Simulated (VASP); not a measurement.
# SrTiO3: single point with LDA

SrTiO3:

```
Sr O Ti
1.0
     3.85480    0.00000    0.00000
     0.00000    3.85480    0.00000
     0.00000    0.00000    3.85480
Sr O Ti
1 3 1
Cartesian
  0.0000 0.0000 0.0000
  1.9274 1.9274 0.0000
  0.0000 1.9274 1.9274
  1.9274 0.0000 1.9274
  1.9274 1.9274 1.9274
```

```json
{
 "Program": "VASP 6.6.1",
 "Task": "single point",
 "Functional": "LDA",
 "Potentials or basis": "VASP PAW LDA potentials, release 64 (Sr_sv, O, Ti_sv)",
 "Cutoff": "600 eV",
 "k mesh": "8 × 8 × 8",
 "Occupations": "gaussian, width 0.02 eV",
 "Spin": "no spin polarisation"
}
```

* Pressure: 0.8 GPa
* Band gap on the k mesh: 1.82 eV (least direct gap 2.15 eV)

Levels at points of the mesh, in eV from the valence-band top:
```tsv
k point	band 16	band 17	band 18	band 19	band 20	band 21	band 22	band 23	band 24	band 25
(0.00, 0.00, 0.00)	-1.26	-1.26	-0.33	-0.33	-0.33	1.82	1.82	1.82	4.60	4.60
(0.50, 0.00, 0.00)	-2.50	-2.50	-2.17	-0.73	-0.73	2.01	3.94	3.94	4.65	6.96
(0.50, 0.50, 0.00)	-3.08	-1.71	-1.62	-1.62	-0.10	3.95	3.95	4.41	5.67	8.01
(0.50, 0.50, 0.50)	-3.89	-3.89	0.00	0.00	0.00	4.68	4.68	4.68	7.00	7.00
```

Wall time 74 s on 1 thread of Intel Xeon 8481C (shared host), peak memory 0.2 GiB.

A k mesh can miss the band edges.
